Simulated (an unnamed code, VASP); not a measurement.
CsIn2: VASP beside the unnamed code

Contents of INCAR:

```
SYSTEM = CsIn2
PREC = Accurate ; ENCUT = 600
EDIFF = 1E-6 ; ISMEAR = 0
SIGMA = 0.1 ; LREAL = .FALSE.
LASPH = .TRUE. ; NELM = 100
ALGO = Fast ; ISIF = 3
LWAVE = .FALSE. ; LCHARG = .FALSE.
GGA = PE ; IBRION = 2
NSW = 90 ; EDIFFG = -0.04
```

File KPOINTS:

```
regular mesh
0
G
  4 4 4
  0 0 0
```

The input POSCAR:

```
CsIn2
1.0
    0.0000000000      3.5819865845      3.5819865845
    3.5819865845      0.0000000000      3.5819865845
    3.5819865845      3.5819865845      0.0000000000
Cs In
1 2
Direct
    0.0000000000      0.0000000000      0.0000000000
    0.2500000000      0.2500000000      0.2500000000
    0.7500000000      0.7500000000      0.7500000000
```

Input for the unnamed code:

```yaml
crystal:
  lattice:
    - [0.0, 3.5819865845, 3.5819865845]
    - [3.5819865845, 0.0, 3.5819865845]
    - [3.5819865845, 3.5819865845, 0.0]
  atoms:
    - { symbol: Cs, position: [0.0, 0.0, 0.0] }
    - { symbol: In, position: [0.25, 0.25, 0.25] }
    - { symbol: In, position: [0.75, 0.75, 0.75] }
basis:
  ecutwfc: 420
kpoints:
  mp_grid: { grid: [4, 4, 4] }
hamiltonian:
  xc: pbe
scf:
  occupations: { method: gaussian, width: 0.1 }
  lower_state_search: "off"
output:
  forces: true
  stress: true
  eigenvalues: true
relax:
  adjacent_minimum: "off"
  f_tol: 0.04
  max_steps: 70
  cell: { stress_tol: 0.4 }
```

Alike in both runs: task relaxation of cell and atoms; functional PBE; k mesh 4 × 4 × 4; occupations gaussian, width 0.1 eV; no spin polarisation.

|  | VASP | unnamed code |
| --- | --- | --- |
| version | VASP 6.6.1 | unnamed code |
| potentials or method | VASP PAW PBE potentials, release 64 (Cs_sv, In_d), cutoff 600 eV | scalar-relativistic, plane waves, PAW |
| valence electrons in the cell | 35 | 35 |

VASP gave:

* gap on the k mesh at the Fermi level, each at its own relaxed structure (eV): none
* relaxed volume (Å³/atom): 51.11
* relaxed length of the cell vector where the two differ most in proportion (Å): 6.008

**Question.** Estimate the unnamed code's values.

**Answer.** gap on the k mesh at the Fermi level, each at its own relaxed structure (eV): none; relaxed volume (Å³/atom): 48.71; relaxed length of the cell vector where the two differ most in proportion (Å): 5.912.

A gap of «none» marks a metal or a gap that the smearing closes.

The k mesh is coarse, so the values compare programs but aren't converged. Neither program's run includes spin-orbit coupling. Noted on VASP's run: the volume moved by over 15 %.

Time and hardware:

- unnamed code: 13 s of wall time on 1 thread of an Arm Neoverse V1, started by `dft run input.yaml --threads 1 --pin off --max-ram 2560MiB --backend cpu --events-out ev --progress --plain --runs-dir out`.

Each run was timed once on a host shared with other jobs, which can slow it. The unnamed code's time covers its whole relaxation, of 8 steps. The unnamed code was a development build. These times show the scale of the cost.
